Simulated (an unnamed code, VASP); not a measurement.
**Zr in VASP and in the unnamed code**

File INCAR:

```
ALGO = Normal ; EDIFF = 1E-6
ENCUT = 520 ; GGA = CA
ISIF = 2 ; ISMEAR = -1
LASPH = True ; LCHARG = False
LREAL = False ; LWAVE = False
NBANDS = 12 ; NELM = 60
PREC = Accurate ; SIGMA = 0.1
```

File KPOINTS:

```
k-points
0
Gamma
  21 21 21
```

Contents of POSCAR:

```
Zr
1.0
   -1.7438050176      1.7438050176      1.7438050176
    1.7438050176     -1.7438050176      1.7438050176
    1.7438050176      1.7438050176     -1.7438050176
Zr
1
Direct
    0.0000000000      0.0000000000      0.0000000000
```

Input for the unnamed code:

```yaml
crystal:
  lattice:
    - [-1.7438050176, 1.7438050176, 1.7438050176]
    - [1.7438050176, -1.7438050176, 1.7438050176]
    - [1.7438050176, 1.7438050176, -1.7438050176]
  atoms:
    - { symbol: Zr, position: [0.0, 0.0, 0.0] }
hamiltonian:
  xc: lda
  pseudopotentials:
    kind: paw
    paw:
      Zr: "pseudopotentials/Zr.paw"
basis:
  ecutwfc: 420
  fft_grid_basis: typed
kpoints:
  mp_grid: { grid: [21, 21, 21], shift: [0, 0, 0] }
magnetization:
  spin_polarized: false
scf:
  occupations: { method: fermi_dirac, width: 0.1 }
output:
  stress: true
```

Alike in both runs: task single point; functional LDA; k mesh 21 × 21 × 21; occupations fermi-dirac, width 0.1 eV; no spin polarisation.

|  | VASP | unnamed code |
| --- | --- | --- |
| version | VASP 6.6.1 | unnamed code |
| potentials or method | VASP PAW LDA potentials, release 64 (Zr_sv), cutoff 520 eV | plane waves (420 eV) with PAW, scalar-relativistic |
| valence electrons in the cell | 12 | 12 |

The unnamed code gave:

```
pressure (GPa) : -0.2
```

**Question.** Estimate VASP's values.

**Answer.** Pressure (GPa): -0.1.

LDA's correlation is that of Perdew and Zunger in VASP and of Perdew and Wang (1992) in the unnamed code.
